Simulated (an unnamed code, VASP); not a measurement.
**InAs: VASP beside the unnamed code**

```xyz
2
Lattice="-0.0155 3.0288 3.0602 3.0288 -0.0155 3.0602 3.0133 3.0133 0.0000" Properties=species:S:1:pos:R:3 pbc="T T T"
In    0.0000    0.0000   -0.0054
As    1.5066    1.5066    1.5355
```

Change from the starting cell: strained cell.

Alike in both runs: functional PBEsol; k mesh 10 × 10 × 10; occupations gaussian, width 0.1 eV; no spin polarisation.

The unnamed code relaxed the structure, and its values are those at the end. VASP's run is a single point on that final structure, the one shown.

|  | VASP | unnamed code |
| --- | --- | --- |
| version | VASP 6.6.1 | unnamed code |
| potentials or method | VASP PAW PBE potentials, release 64 (In_d, As), cutoff 500 eV | scalar-relativistic, plane waves, PAW |
| valence electrons in the cell | 18 | 28 |

The unnamed code gave:

```
gap on the k mesh at the Fermi level (eV) : none
pressure (GPa)                            : 0.2
```

What did VASP give for the same quantities?

gap on the k mesh at the Fermi level (eV): none; pressure (GPa): 0.3.

VASP's potentials were made for PBE, not for PBEsol. A gap of «none» marks a metal or a gap that the smearing closes. VASP's potentials hold 18 valence electrons a cell and the unnamed code's 28, so a difference there can come from the potentials and not from the codes. The unnamed code's warnings: stress scf threshold loose.

Cost of the runs:

|  | VASP | unnamed code |
| --- | --- | --- |
| wall time | not given | 16 s |
| run on | 1 core | 4 threads |
| processor | Intel Xeon 8259CL | Intel Xeon Platinum 8259CL (Skylake/Cascade Lake) |
| launch command | `mpirun -np 1 vasp_std > vasp.out` | `dft run input.yaml --threads 4 --pin off --max-ram 8192MiB --backend cpu --events-out ev --progress --plain --runs-dir out` |

Each time is that of a single run on a host shared with other jobs, which can slow it. The unnamed code's time covers its whole relaxation, of 3 steps. The unnamed code was a development build.
